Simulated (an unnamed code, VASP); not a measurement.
**Two plane-wave programs on Y**

Contents of INCAR:

```
SYSTEM = Y
ALGO = Normal
EDIFF = 1E-6
ENCUT = 520
GGA = PE
ISIF = 2
ISMEAR = 1
LASPH = .TRUE.
LCHARG = .FALSE.
LREAL = .FALSE.
LWAVE = .FALSE.
NBANDS = 18
NELM = 80
PREC = Accurate
SIGMA = 0.03
```

The input KPOINTS:

```
k-points
0
G
  10 10 6
  0 0 0
```

POSCAR

```
Y
1.0
    3.6535431712      0.0000000000      0.0000000000
   -1.8267715856      3.1640612001      0.0000000000
    0.0000000000      0.0000000000      5.6988610241
Y
2
Direct
    0.3333333333      0.6666666667      0.2500000000
    0.6666666667      0.3333333333      0.7500000000
```

Input for the unnamed code:

```yaml
crystal:
  lattice:
    - [3.6535431712, 0.0, 0.0]
    - [-1.8267715856, 3.1640612001, 0.0]
    - [0.0, 0.0, 5.6988610241]
  atoms:
    - { symbol: "Y", position: [0.3333333333, 0.6666666667, 0.25] }
    - { symbol: "Y", position: [0.6666666667, 0.3333333333, 0.75] }
hamiltonian:
  xc: pbe
  pseudopotentials:
    kind: paw
    paw:
      "Y": "pseudopotentials/Y.paw"
basis:
  ecutwfc: 420
  fft_grid_basis: typed
kpoints:
  mp_grid: { grid: [10, 10, 6], shift: [0, 0, 0] }
magnetization:
  spin_polarized: false
scf:
  occupations: { method: methfessel_paxton, width: 0.03 }
  lower_state_search: "off"
output:
  stress: true
```

Alike in both runs: task single point; functional PBE; k mesh 10 × 10 × 6; occupations methfessel-paxton of order 1, width 0.03 eV; no spin polarisation.

|  | VASP | unnamed code |
| --- | --- | --- |
| version | VASP 6.6.1 | unnamed code |
| potentials or method | VASP PAW PBE potentials, release 64 (Y_sv) | plane waves (420 eV) with PAW, scalar-relativistic |
| plane-wave cutoff (eV) | 520 | 420 |
| valence electrons in the cell | 22 | 22 |

The unnamed code gave:

```
pressure (GPa)                                                : -0.2
traceless stress, the component that is largest in VASP (GPa) : -0.43
```

What did VASP give for the same quantities?

Pressure (GPa): -0.3; traceless stress, the component that is largest in VASP (GPa): -0.42.

Run times:

- unnamed code: 2.9 s of wall time on 1 thread of an Intel Xeon Platinum 8259CL (Skylake/Cascade Lake), started by `dft run input.yaml --threads 1 --pin off --max-ram 3584MiB --backend cpu --events-out ev --progress --plain --runs-dir out`.

Each run was timed once on a host shared with other jobs, which can slow it. A time includes anything else that the run computed. The unnamed code was a development build. These times show the scale of the cost.
